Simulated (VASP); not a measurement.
# Rh (Fm-3m) in VASP: a series of runs, part 2 of 2

VASP 6.6.1. Earlier steps stand in the parts before.

## 3. Relaxation of cell and atoms, PBE

This run uses another cell than the first one, of 14.11 Å³/atom.

Input file INCAR:

```
PREC = Accurate
ENCUT = 600
EDIFF = 1E-7
ISMEAR = 0
SIGMA = 0.1
LREAL = False
LASPH = True
NELM = 60
ALGO = Normal
ISIF = 3
LWAVE = False
LCHARG = False
GGA = PE
IBRION = 2
NSW = 90
EDIFFG = -0.02
```

Input file KPOINTS:

```
Automatic mesh
0
Gamma
  16 16 16
```

Input file POSCAR:

```
Rh
1.0
    0.0000000000      1.9178870370      1.9178870370
    1.9178870370      0.0000000000      1.9178870370
    1.9178870370      1.9178870370      0.0000000000
Rh
1
Direct
    0.0000000000      0.0000000000      0.0000000000
```

Potentials or basis: VASP PAW PBE potentials, release 64 (Rh_pv).

The run is started by

```sh
$ cat potpaw_PBE.64/Rh_pv/POTCAR > POTCAR
$ mpirun -np 1 vasp_std > vasp.out
```

OUTCAR:

```text
PREC = Accurate
   ENCUT = 600
   EDIFF = 1E-7
   ISMEAR = 0
   LREAL = False
   LASPH = True
   NELM = 60
   ISIF = 3
   GGA = PE
   IBRION = 2
   NSW = 90
   EDIFFG = -0.02

 ion  position               nearest neighbor table
   1  0.000  0.000  0.000-

  LATTYP: Found a face centered cubic cell.
 ALAT       =     3.8357740740

  Lattice vectors:

 A1 = (   0.0000000000,   1.9178870370,   1.9178870370)
 A2 = (   1.9178870370,   0.0000000000,   1.9178870370)
 A3 = (   1.9178870370,   1.9178870370,   0.0000000000)

Analysis of symmetry for initial positions (statically):
=====================================================================
 Subroutine PRICEL returns:
 Original cell was already a primitive cell.

 Routine SETGRP: Setting up the symmetry group for a
 face centered cubic supercell.

 Subroutine GETGRP returns: Found 48 space group operations
 (whereof 48 operations were pure point group operations)
 out of a pool of 48 trial point group operations.

The static configuration has the point symmetry O_h .

Analysis of symmetry for dynamics (positions and initial velocities):
=====================================================================
 Subroutine PRICEL returns:
 Original cell was already a primitive cell.

 Routine SETGRP: Setting up the symmetry group for a
 face centered cubic supercell.

 Subroutine GETGRP returns: Found 48 space group operations
 (whereof 48 operations were pure point group operations)
 out of a pool of 48 trial point group operations.

The dynamic configuration has the point symmetry O_h .

 Subroutine INISYM returns: Found 48 space group operations
 (whereof 48 operations are pure point group operations),
 and found     1 'primitive' translations

----------------------------------------------------------------------------------------

[... 131 lines left out ...]

 number of electron      15.0000000 magnetization

 Free energy of the ion-electron system (eV)
  ---------------------------------------------------
  ext. energy  EPLUGINS =         0.00000000
  ---------------------------------------------------
  free energy    TOTEN  =        -7.26163189 eV

  energy without entropy =       -7.25382986  energy(sigma->0) =       -7.25773088

------------------------ aborting loop because EDIFF is reached ----------------------------------------

  FORCE on cell =-STRESS in cart. coord.  units (eV):
  Direction    XX          YY          ZZ          XY          YZ          ZX
  --------------------------------------------------------------------------------------
  -------------------------------------------------------------------------------------
  Total       -0.1033996     -0.1033996     -0.1033996     -0.0000000     -0.0000000     -0.0000000
  in kB      -11.7416787    -11.7416787    -11.7416787     -0.0000000     -0.0000000     -0.0000000
  external PRESSURE =     -11.7416787 kB  Pullay stress =       0.0000000 kB
[... 57 lines left out ...]
--------------------------------------- Ionic step        3  -------------------------------------------

 number of electron      15.0000000 magnetization

 Free energy of the ion-electron system (eV)
  ---------------------------------------------------
  ext. energy  EPLUGINS =         0.00000000
  ---------------------------------------------------
  free energy    TOTEN  =        -7.26187544 eV

  energy without entropy =       -7.25412993  energy(sigma->0) =       -7.25800268

 E-fermi :  11.5071     XC(G=0): -13.8944

 val. band max:       11.5054902872   @ k =  -0.3750   0.2500   0.0000
 cond. band min:      11.5099245862   @ k =  -0.3750   0.0625   0.0000
 fundamental gap:      0.0044342989
 Fermi energy:        11.5071205973

 k-point     1 :       0.0000    0.0000    0.0000
  band No.  band energies     occupation
      1     -34.8226      2.00000
      2     -34.8226      2.00000
      3     -34.8226      2.00000
      4       3.7156      2.00000
      5       8.5416      2.00000
      6       8.5416      2.00000
      7       8.5416      2.00000
      8      10.5587      2.00000
      9      10.5587      2.00000
     10      27.5270      0.00000
     11      32.1178      0.00000
[... 309 lines left out ...]
 k-point    24 :      -0.0625    0.0625    0.0000
  band No.  band energies     occupation
      1     -34.8869      2.00000
      2     -34.8422      2.00000
      3     -34.8278      2.00000
      4       4.1197      2.00000
      5       8.3490      2.00000
      6       8.6831      2.00000
      7       8.7290      2.00000
      8      10.3794      2.00000
      9      10.5836      2.00000
     10      28.0830      0.00000
     11      31.1800      0.00000

 [... further k-points ...]

------------------------ aborting loop because EDIFF is reached ----------------------------------------

  FORCE on cell =-STRESS in cart. coord.  units (eV):
  Direction    XX          YY          ZZ          XY          YZ          ZX
  --------------------------------------------------------------------------------------
  -------------------------------------------------------------------------------------
  Total        0.0003821      0.0003821      0.0003821     -0.0000000     -0.0000000      0.0000000
  in kB        0.0435943      0.0435943      0.0435943     -0.0000000     -0.0000000      0.0000000
  external PRESSURE =       0.0435943 kB  Pullay stress =       0.0000000 kB
[... 16 lines left out ...]
  FREE ENERGIE OF THE ION-ELECTRON SYSTEM (eV)
  ---------------------------------------------------
  free  energy   TOTEN  =        -7.2618754383 eV

  energy  without entropy=       -7.2541299313  energy(sigma->0) =       -7.25800268

 reached required accuracy - stopping structural energy minimisation
```

OSZICAR:

```text
N       E                     dE             d eps       ncg     rms          rms(c)
DAV:   1     0.126081607774E+03    0.12608E+03   -0.10149E+04  3190   0.162E+03
DAV:   2    -0.608732425593E+01   -0.13217E+03   -0.12691E+03  3265   0.412E+02
DAV:   3    -0.775260060764E+01   -0.16653E+01   -0.16457E+01  3700   0.514E+01
[... 24 lines left out ...]
DAV:   4    -0.726187340349E+01   -0.57532E-04   -0.24743E-04  3415   0.224E-01    0.972E-03
DAV:   5    -0.726187439619E+01   -0.99270E-06   -0.58598E-06  3592   0.369E-02    0.607E-03
DAV:   6    -0.726187559194E+01   -0.11958E-05   -0.33009E-07  3350   0.858E-03    0.652E-04
DAV:   7    -0.726187547288E+01    0.11906E-06   -0.56473E-09  1721   0.118E-03    0.231E-04
DAV:   8    -0.726187543827E+01    0.34614E-07   -0.11822E-09  1661   0.469E-04
   3 F= -.72618754E+01 E0= -.72580027E+01  d E =-.243543E-03
```

Wall time 20 s (1 thread of Intel Xeon 6975P-C (Granite Rapids), shared host); peak memory 0.15 GiB.

What came out:

```
Free energy                           : -7.2619 eV
Relaxed volume                        : 14.04 Å³/atom
Relaxed cell                          : a = 2.708 Å, b = 2.708 Å, c = 2.708 Å, α = 60.00°, β = 60.00°, γ = 60.00°
Space group after relaxing (to 0.1 Å) : Fm-3m (No. 225)
Energy gained by relaxing             : 0.2 meV/atom
Ionic steps                           : 3
Pressure after relaxing               : 0.0 GPa
Band gap on the k mesh                : zero (an odd number of electrons rules out a gap without spin polarisation)
```

The path:
| step | energy change (eV) | largest force (eV/Å) | pressure (GPa) | volume (Å³) |
| --- | --- | --- | --- | --- |
| 1 | 0.0000 | 0.0000 | -1.17 | 14.11 |
| 2 | 0.0010 | 0.0000 | 2.76 | 13.90 |
| 3 | -0.0002 | 0.0000 | 0.00 | 14.04 |

Final structure:
```
Rh
1.0
     0.00000    1.91492    1.91492
     1.91492    0.00000    1.91492
     1.91492    1.91492    0.00000
Rh
1
Direct
  0.00000 0.00000 0.00000
```
